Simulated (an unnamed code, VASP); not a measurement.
# One calculation of GaSe, two programs

```
CELL_PARAMETERS angstrom
3.77184 0.00000 0.00000
-1.88592 3.26651 0.00000
0.00000 0.00000 16.68682
ATOMIC_POSITIONS crystal
Ga 0.33333 0.66667 0.17691
Ga 0.66667 0.33333 0.67691
Ga 0.66667 0.33333 0.82309
Ga 0.33333 0.66667 0.32309
Se 0.33333 0.66667 0.60781
Se 0.66667 0.33333 0.10781
Se 0.66667 0.33333 0.39219
Se 0.33333 0.66667 0.89219
```

Alike in both runs: functional r2SCAN; k mesh 9 × 9 × 2; occupations gaussian, width 0.02 eV; no spin polarisation.

The unnamed code relaxed the structure, and its values are those at the end. VASP's run is a single point on that final structure, the one shown.

|  | VASP | unnamed code |
| --- | --- | --- |
| version | VASP 6.6.1 | unnamed code |
| potentials or method | VASP PAW PBE potentials, release 64 (Ga_d, Se) | scalar-relativistic, plane waves, PAW |
| plane-wave cutoff (eV) | 550 | 500 |
| valence electrons in the cell | 76 | 116 |

```csv
,VASP,unnamed code,unnamed code less VASP
gap on the k mesh at the Fermi level (eV),1.57,1.60,+0.029
least direct gap on the mesh (eV),1.57,1.60,+0.029
pressure (GPa),0.1,0.0,-0.08
rms of the force components (eV/Å),0.012,0.000,-0.0116
```

VASP's potentials were made for PBE, not for r2SCAN. The functional is the same, so the differences come from potentials, cutoffs and numerics. VASP's potentials hold 76 valence electrons a cell and the unnamed code's 116, so a difference there can come from the potentials and not from the codes.

Cost of the runs:

- unnamed code: 32 s of wall time on 4 threads of an Intel Xeon 6975P-C (Granite Rapids), started by `dft run input.yaml --threads 4 --pin off --max-ram 12288MiB --backend cpu --events-out ev --progress --plain --runs-dir out`.

Each time is that of a single run on a shared host, so it is rough. The unnamed code's time covers its whole relaxation, of 6 steps. The unnamed code was a development build. These times show the scale of the cost.
